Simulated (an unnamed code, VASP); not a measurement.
**BiO5 in VASP and in the unnamed code**

Contents of INCAR:

```
ALGO     = Normal         # electronic algorithm
EDIFF    = 1E-7           # SCF threshold, eV
EDIFFG   = -0.08          # ionic threshold
ENCUT    = 600            # plane-wave cutoff, eV
GGA      = PE             # functional
GGA_COMPAT= F            
IBRION   = 2              # ionic algorithm
ISIF     = 3              # what is computed and relaxed
ISMEAR   = 0              # smearing method
LASPH    = T              # aspherical terms in the spheres
LCHARG   = F              # write CHGCAR
LREAL    = F              # projectors in reciprocal space
LWAVE    = F              # write WAVECAR
NELM     = 120            # most SCF steps
NELMIN   = 4            
NSW      = 36             # ionic steps
PREC     = Accurate       # precision mode
SIGMA    = 0.2            # smearing width, eV
```

KPOINTS

```
k-points
0
Gamma
  5 5 3
```

Contents of POSCAR:

```
BiO5
1.0
    4.2048515500      0.0000000000      0.0000000000
   -2.1024257800      3.6415082700      0.0000000000
    0.0000000000      0.0000000000      5.5140222500
Bi O
1 5
Direct
    0.0000000000      0.0000000000      0.5000000000
    0.5000000000      0.0000000000      0.5000000000
    0.0000000000      0.5000000000      0.5000000000
    0.5000000000      0.5000000000      0.5000000000
    0.3333333300      0.6666666700      0.0000000000
    0.6666666700      0.3333333300      0.0000000000
```

Input for the unnamed code:

```yaml
crystal:
  lattice:
    - [4.20485155, 0.0, 0.0]
    - [-2.10242578, 3.64150827, 0.0]
    - [0.0, 0.0, 5.51402225]
  atoms:
    - { symbol: Bi, position: [0.0, 0.0, 0.5] }
    - { symbol: O, position: [0.5, 0.0, 0.5] }
    - { symbol: O, position: [0.0, 0.5, 0.5] }
    - { symbol: O, position: [0.5, 0.5, 0.5] }
    - { symbol: O, position: [0.33333333, 0.66666667, 0.0] }
    - { symbol: O, position: [0.66666667, 0.33333333, 0.0] }
basis:
  ecutwfc: 420
kpoints:
  mp_grid: { grid: [5, 5, 3] }
hamiltonian:
  xc: pbe
scf:
  occupations: { method: gaussian, width: 0.2 }
  lower_state_search: "off"
output:
  forces: true
  stress: true
  eigenvalues: true
relax:
  adjacent_minimum: "off"
  f_tol: 0.08
  max_steps: 16
  cell: { stress_tol: 0.8 }
```

Alike in both runs: task relaxation of cell and atoms; functional PBE; k mesh 5 × 5 × 3; occupations gaussian, width 0.2 eV; no spin polarisation.

|  | VASP | unnamed code |
| --- | --- | --- |
| version | VASP 6.6.1 | unnamed code |
| potentials or method | VASP PAW PBE potentials, release 64 (Bi_d, O), cutoff 600 eV | scalar-relativistic, plane waves, PAW |
| valence electrons in the cell | 45 | 45 |

|  | VASP | unnamed code | unnamed code less VASP |
| --- | --- | --- | --- |
| gap on the k mesh at the Fermi level, each at its own relaxed structure (eV) | none | none | - |
| relaxed volume (Å³/atom) | 17.23 | 17.01 | -0.224 |
| relaxed cell length with the largest relative difference (Å) | 6.159 | 6.088 | -0.0703 |

A gap of «none» marks a metal or a gap that the smearing closes.

The k mesh is coarse, so the values compare programs but aren't converged. Neither program's run includes spin-orbit coupling. Noted on VASP's run: the volume moved by over 15 %.

Run times:

|  | VASP | unnamed code |
| --- | --- | --- |
| wall time | not given | 19 s |
| run on | 1 core | 1 thread |
| processor | Intel Xeon 6975P-C (Granite Rapids) | AMD EPYC 7R43 (Zen 3) |
| launch command | `mpirun -np 1 vasp_std > vasp.out` | `dft run input.yaml --threads 1 --pin off --max-ram 2560MiB --backend cpu --events-out ev --progress --plain --runs-dir out` |

Each time is that of a single run on a shared host, so it is rough. The unnamed code's time covers its whole relaxation, of 8 steps. The unnamed code was a development build.
